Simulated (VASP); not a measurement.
Write the native input for VASP 6.6.1 that does the following.

* Task: single point
* Functional: LDA
* Potentials or basis: VASP PAW LDA potentials, release 64 (Ta_pv, F)
* Cutoff: 520 eV
* k mesh: 10 × 10 × 1
* Occupations: gaussian, width 0.1 eV
* Spin: collinear spin
* Starting moments: [0.0, 0.0, 0.0, 1.0] μB
* Dipole correction: yes
* Further INCAR settings: ALGO = Normal; EDIFF = 1e-06; NBANDS = 32

The structure of Ta3F lies in POSCAR:

```
Ta3F
1.0
    2.8170508358      0.0000000000      0.0000000000
   -0.9390169453      2.6559409986      0.0000000000
    0.0000000000      0.0000000000     21.4444204446
Ta F
3 1
Direct
    0.5000000000      0.5000000000      0.1865287062
    0.0000000000      0.0000000000      0.2901575819
    0.5000000000      0.5000000000      0.3937817050
    0.5000000000      0.5000000000      0.4735227268
```

These files were run (other wordings do the same):

INCAR

```
SYSTEM = Ta3F
  PREC = Accurate
  ENCUT = 520
  EDIFF = 1E-6
  ISMEAR = 0
  SIGMA = 0.1
  LREAL = .False.
  LASPH = .True.
  NELM = 150
  ALGO = Normal
  ISIF = 2
  LWAVE = .False.
  LCHARG = .False.
  ISPIN = 2
  MAGMOM = 0 0 0 1
  LORBIT = 11
  LMAXMIX = 4
  LDIPOL = .True.
  IDIPOL = 3
  DIPOL = 0.5 0.5 0.336
  GGA = CA
  NBANDS = 32
```

KPOINTS

```
Automatic mesh
0
Gamma
  10 10 1
  0 0 0
```

Potentials or basis: VASP PAW LDA potentials, release 64 (Ta_pv, F).

Command:

```sh
$ cat potpaw_LDA.64/Ta_pv/POTCAR potpaw_LDA.64/F/POTCAR > POTCAR
$ mpirun -np 1 vasp_std > vasp.out
```

Results of the run:

```
Largest force                                         : 7.003 eV/Å
Band gap on the k mesh                                : zero (filled and empty bands overlap)
Net moment                                            : 0.00 μB per cell
Valence electrons inside the program's atomic spheres : Ta 8.95, 9.12, 9.27; F 6.11
```

Caveat: spin-orbit coupling is left out, which moves the levels of the heavy elements.

It took 11 min on 1 thread of Intel(R) Xeon(R) Platinum 8375C CPU @ 2.90GHz (Ice Lake), on a shared host, peak memory 0.39 GiB.
